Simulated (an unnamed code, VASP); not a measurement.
**Mg: VASP beside the unnamed code**

File INCAR:

```
SYSTEM = Mg
PREC     = Accurate       ! precision mode
ENCUT    = 600            ! plane-wave cutoff, eV
EDIFF    = 1E-7           ! SCF threshold, eV
ISMEAR   = 0              ! smearing method
SIGMA    = 0.02           ! smearing width, eV
LREAL    = .False.        ! projectors in reciprocal space
LASPH    = .True.         ! aspherical terms in the spheres
NELM     = 120            ! most SCF steps
ALGO     = Normal         ! electronic algorithm
ISIF     = 3              ! what is computed and relaxed
LWAVE    = .False.        ! write WAVECAR
LCHARG   = .False.        ! write CHGCAR
GGA      = PE             ! functional
IBRION   = 2              ! ionic algorithm
NSW      = 90             ! ionic steps
EDIFFG   = -0.025         ! ionic threshold
GGA_COMPAT= .False.      
NELMIN   = 4
```

KPOINTS

```
Automatic mesh
0
Gamma
  6 6 6
  0 0 0
```

Contents of POSCAR:

```
Mg
1.0
    5.2990472204      0.0000000000      0.0000000000
   -2.6495236102      4.5891095087      0.0000000000
    0.0000000000      0.0000000000      4.9966375793
Mg
1
Direct
    0.0000000000      0.0000000000      0.5000000000
```

Input for the unnamed code:

```yaml
crystal:
  lattice:
    - [5.2990472204, 0.0, 0.0]
    - [-2.6495236102, 4.5891095087, 0.0]
    - [0.0, 0.0, 4.9966375793]
  atoms:
    - { symbol: Mg, position: [0.0, 0.0, 0.5] }
kpoints:
  mp_grid: { grid: [6, 6, 6] }
hamiltonian:
  xc: pbe
  pseudopotentials: { kind: paw, source: jth }
scf:
  occupations: { method: gaussian, width: 0.02 }
output:
  forces: true
  eigenvalues: true
  stress: true
relax:
  adjacent_minimum: "off"
  f_tol: 0.025
  max_steps: 70
  cell: { stress_tol: 0.12 }
```

Alike in both runs: task relaxation of cell and atoms; functional PBE; k mesh 6 × 6 × 6; occupations gaussian, width 0.02 eV; no spin polarisation.

|  | VASP | unnamed code |
| --- | --- | --- |
| version | VASP 6.6.1 | unnamed code |
| potentials or method | VASP PAW PBE potentials, release 64 (Mg) | scalar-relativistic, plane waves |
| plane-wave cutoff (eV) | 600 | 900 |
| valence electrons in the cell | 2 | 10 |

VASP gave:

```
gap on the k mesh at the Fermi level, each at its own relaxed structure (eV)  : none
relaxed volume (Å³/atom)                                                      : 25.29
relaxed length of the cell vector where the two differ most in proportion (Å) : 3.091
```

Problem. Which values does the unnamed code return?

Solution. gap on the k mesh at the Fermi level, each at its own relaxed structure (eV): none; relaxed volume (Å³/atom): 25.40; relaxed length of the cell vector where the two differ most in proportion (Å): 3.098.

A gap of «none» marks a metal or a gap that the smearing closes. VASP's potentials hold 2 valence electrons a cell and the unnamed code's 10, so a difference there can come from the potentials and not from the codes. The unnamed code's warnings: radial quadrature taken.

Noted on VASP's run: the volume moved by over 15 %.

Run times:

|  | VASP | unnamed code |
| --- | --- | --- |
| wall time | not given | 21 s |
| run on | 1 core | 2 threads |
| processor | Intel Xeon 8259CL | Intel Xeon Platinum 8488C (Sapphire Rapids) |
| launch command | `mpirun -np 1 vasp_std > vasp.out` | `dft run input.yaml --threads 2 --pin off --max-ram 5120MiB --backend cpu --events-out ev --progress --plain --runs-dir out` |

Each run was timed once on a shared host, so it is rough. The unnamed code's time covers its whole relaxation, of 15 steps. The unnamed code was a development build.
